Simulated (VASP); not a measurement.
**HfN: single point with PBE**

The system is HfN, a slab with vacuum.

```
CELL_PARAMETERS angstrom
3.21589 0.00000 0.00000
0.00000 3.21589 0.00000
0.00000 0.00000 21.94655
ATOMIC_POSITIONS crystal
Hf 0.00000 0.00000 0.27339
Hf 0.50000 0.50000 0.37611
Hf 0.00000 0.00000 0.48674
N 0.50000 0.50000 0.27339
N 0.00000 0.00000 0.37622
N 0.50000 0.50000 0.47575
```

```json
{"Program": "VASP 6.6.1", "Task": "single point", "Functional": "PBE", "Potentials or basis": "VASP PAW PBE potentials, release 64 (Hf_pv, N)", "Cutoff": "520 eV", "k mesh": "10 × 10 × 1", "Occupations": "methfessel-paxton, width 0.1 eV", "Spin": "no spin polarisation", "Dipole correction": "yes", "Further INCAR settings": "ALGO = Normal; EDIFF = 1e-06; NBANDS = 32; NELMDL = -8"}
```

```json
{"Largest force": "2.290 eV/Å", "Band gap on the k mesh": "zero (an odd number of electrons rules out a gap without spin polarisation)"}
```

Forces in eV/Å, atoms in the order of the input:
```
Hf   0.000  0.000  1.188
Hf   0.000  0.000  0.048
Hf   0.000  0.000 -2.290
N    0.000  0.000 -0.944
N    0.000  0.000  0.247
N    0.000  0.000  1.752
```

Levels at points of the mesh, in eV from the Fermi level:
| k point | band 21 | band 22 | band 23 | band 24 | band 25 | band 26 |
| --- | --- | --- | --- | --- | --- | --- |
| (0.00, 0.00, 0.00) | -2.70 | -2.70 | -2.09 | -0.95 | -0.91 | 0.36 |
| (0.50, 0.00, 0.00) | -4.64 | 0.87 | 1.08 | 1.69 | 2.33 | 2.42 |
| (0.50, 0.50, 0.00) | -3.01 | -1.55 | -1.55 | 0.19 | 0.19 | 1.99 |

Wall time 5.3 min on 1 thread of Intel Xeon 8481C, on a shared host, peak memory 0.37 GiB.

Caveat: spin-orbit coupling is left out, which moves the levels of the heavy elements; an odd number of electrons without spin polarisation forces a metal; a magnetic or distorted state may lie lower.
